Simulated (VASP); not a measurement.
# Te3Pt2Se (P4/mmm) in VASP: notebook, part 2 of 2

VASP 6.6.1.

### 3 Single point, PBE, collinear spin

This run uses another cell than the first one, of 25.70 Å³/atom.

Input file INCAR:

```
SYSTEM = Te3Pt2Se
PREC = Accurate ; ENCUT = 500
EDIFF = 1E-6 ; ISMEAR = 0
SIGMA = 0.1 ; LREAL = .FALSE.
LASPH = .TRUE. ; NELM = 200
ALGO = Normal ; ISIF = 2
LWAVE = .FALSE. ; LCHARG = .FALSE.
ISPIN = 2 ; MAGMOM = 0 0 0 1 1 0
LORBIT = 11 ; LMAXMIX = 4
GGA = PE ; NBANDS = 35
GGA_COMPAT = .FALSE.
```

Input file KPOINTS:

```
regular mesh
0
G
  6 6 2
  0 0 0
```

Input file POSCAR:

```
Te3Pt2Se
1.0
    3.7225864600      0.0000000000      0.0000000000
    0.0000000000      3.7225864600      0.0000000000
    0.0000000000      0.0000000000     11.1294474000
Te Pt Se
3 2 1
Direct
    0.5000000000      0.5000000000      0.1837450000
    0.5000000000      0.5000000000      0.5000000000
    0.5000000000      0.5000000000      0.8162550000
    0.0000000000      0.0000000000      0.3342649900
    0.0000000000      0.0000000000      0.6657350100
    0.0000000000      0.0000000000      0.0000000000
```

Potentials or basis: VASP PAW PBE potentials, release 64 (Te, Pt, Se).

Launch:

```console
cat potpaw_PBE.64/Te/POTCAR potpaw_PBE.64/Pt/POTCAR potpaw_PBE.64/Se/POTCAR > POTCAR
mpirun -np 1 vasp_std > vasp.out
```

OUTCAR:

```text
SYSTEM = Te3Pt2Se
   PREC = Accurate
   ENCUT = 500
   EDIFF = 1E-6
   ISMEAR = 0
   LREAL = .FALSE.
   LASPH = .TRUE.
   NELM = 200
   ISIF = 2
   ISPIN = 2
   LORBIT = 11
   GGA = PE

 ion  position               nearest neighbor table
   1  0.500  0.500  0.184-   4 3.12   4 3.12   4 3.12   4 3.12   2 3.52
   2  0.500  0.500  0.500-   4 3.21   5 3.21   4 3.21   5 3.21   4 3.21   5 3.21   4 3.21   5 3.21
                             1 3.52   3 3.52
   3  0.500  0.500  0.816-   5 3.12   5 3.12   5 3.12   5 3.12   2 3.52
   4  0.000  0.000  0.334-   1 3.12   1 3.12   1 3.12   1 3.12   2 3.21   2 3.21   2 3.21   2 3.21

   5  0.000  0.000  0.666-   3 3.12   3 3.12   3 3.12   3 3.12   2 3.21   2 3.21   2 3.21   2 3.21

   6  0.000  0.000  0.000-

  LATTYP: Found a simple tetragonal cell.
 ALAT       =     3.7225864600
 C/A-ratio  =     2.9897082364

  Lattice vectors:

 A1 = (   3.7225864600,   0.0000000000,   0.0000000000)
 A2 = (   0.0000000000,   3.7225864600,   0.0000000000)
 A3 = (   0.0000000000,   0.0000000000,  11.1294474000)

Analysis of symmetry for initial positions (statically):
=====================================================================
 Subroutine PRICEL returns:
 Original cell was already a primitive cell.

 Routine SETGRP: Setting up the symmetry group for a
 simple tetragonal supercell.

 Subroutine GETGRP returns: Found 16 space group operations
 (whereof 16 operations were pure point group operations)
 out of a pool of 16 trial point group operations.

The static configuration has the point symmetry D_4h.

Analysis of symmetry for dynamics (positions and initial velocities):
=====================================================================
 Subroutine PRICEL returns:
 Original cell was already a primitive cell.

 Routine SETGRP: Setting up the symmetry group for a
 simple tetragonal supercell.

 Subroutine GETGRP returns: Found 16 space group operations
 (whereof 16 operations were pure point group operations)
[... 178 lines left out ...]

 k-point     1 :       0.0000    0.0000    0.0000
  band No.  band energies     occupation
      1      -6.9379      1.00000
      2      -5.7216      1.00000
      3      -5.4774      1.00000
      4      -4.0908      1.00000
      5       0.8125      1.00000
      6       2.9022      1.00000
[... 729 lines left out ...]
     33      11.9246      0.00000
     34      12.6100      0.00000
 Fermi energy:         6.6927344525

 spin component 2

 k-point     1 :       0.0000    0.0000    0.0000
  band No.  band energies     occupation
      1      -6.9380      1.00000
      2      -5.7213      1.00000
      3      -5.4773      1.00000
      4      -4.0908      1.00000
      5       0.8129      1.00000
      6       2.9024      1.00000
[... 729 lines left out ...]
     33      11.9249      0.00000
     34      12.6103      0.00000
 [bands above 34 left out]

------------------------ aborting loop because EDIFF is reached ----------------------------------------

  FORCE on cell =-STRESS in cart. coord.  units (eV):
  Direction    XX          YY          ZZ          XY          YZ          ZX
  --------------------------------------------------------------------------------------
  -------------------------------------------------------------------------------------
  Total      -11.7095160    -11.7095160     -9.8230681      0.0000000     -0.0000000      0.0000000
  in kB     -121.6427806   -121.6427806   -102.0456623      0.0000000     -0.0000000      0.0000000
  external PRESSURE =    -115.1104079 kB  Pullay stress =       0.0000000 kB

 VOLUME and BASIS-vectors are now :
 -----------------------------------------------------------------------------
  energy-cutoff  :      500.00
  volume of cell :      154.23
      direct lattice vectors                 reciprocal lattice vectors
     3.722586460  0.000000000  0.000000000     0.268630430  0.000000000  0.000000000
     0.000000000  3.722586460  0.000000000     0.000000000  0.268630430  0.000000000
     0.000000000  0.000000000 11.129447400     0.000000000  0.000000000  0.089851721

 POSITION                                       TOTAL-FORCE (eV/Angst)
 -----------------------------------------------------------------------------------
      1.86129      1.86129      2.04498        -0.000000     -0.000000      0.934312
      1.86129      1.86129      5.56472        -0.000000      0.000000     -0.000000
      1.86129      1.86129      9.08447         0.000000     -0.000000     -0.934312
      0.00000      0.00000      3.72018        -0.000000      0.000000      0.014023
      0.00000      0.00000      7.40926         0.000000      0.000000     -0.014023
      0.00000      0.00000      0.00000        -0.000000      0.000000     -0.000000
 -----------------------------------------------------------------------------------
    total drift:                               -0.000000      0.000000      0.000000

  FREE ENERGIE OF THE ION-ELECTRON SYSTEM (eV)
  ---------------------------------------------------
  free  energy   TOTEN  =       -22.5941740767 eV

  energy  without entropy=      -22.5758747584  energy(sigma->0) =      -22.58502442

 total charge

# of ion       s       p       d       tot
------------------------------------------
    1        1.454   1.626   0.049   3.130
    2        1.454   1.625   0.054   3.132
    3        1.454   1.626   0.049   3.130
    4        0.487   0.239   8.123   8.849
    5        0.487   0.239   8.123   8.849
    6        1.515   2.118   0.022   3.654
--------------------------------------------------
tot          6.850   7.473  16.420  30.743

 magnetization (x)

# of ion       s       p       d       tot
------------------------------------------
    1        0.000  -0.000   0.000  -0.000
    2        0.000   0.000   0.000   0.000
    3        0.000  -0.000   0.000  -0.000
    4        0.000   0.000  -0.000   0.000
    5        0.000   0.000  -0.000   0.000
    6       -0.000  -0.000  -0.000  -0.000
--------------------------------------------------
tot          0.000  -0.000  -0.000   0.000
```

It took 6.7 min on 1 thread of Oxide Virtual Turin-like, shared host; peak memory 0.35 GiB.

Results:

- Free energy: -22.5942 eV
- Pressure: -11.5 GPa
- Largest force: 0.934 eV/Å
- Band gap on the k mesh: zero (filled and empty bands overlap)
- Net moment: 0.00 μB per cell
- Valence electrons inside the program's atomic spheres: Te 3.13; Pt 8.85; Se 3.65

Forces on the atoms (eV/Å):
```
Te   0.000  0.000  0.934
Te   0.000  0.000  0.000
Te   0.000  0.000 -0.934
Pt   0.000  0.000  0.014
Pt   0.000  0.000 -0.014
Se   0.000  0.000  0.000
```

Stress tensor (GPa, compression positive):
```
-12.16   0.00   0.00
  0.00 -12.16   0.00
  0.00   0.00 -10.20
```

Caveat: the cell stands under tension; spin-orbit coupling is left out, which moves the levels of the heavy elements.
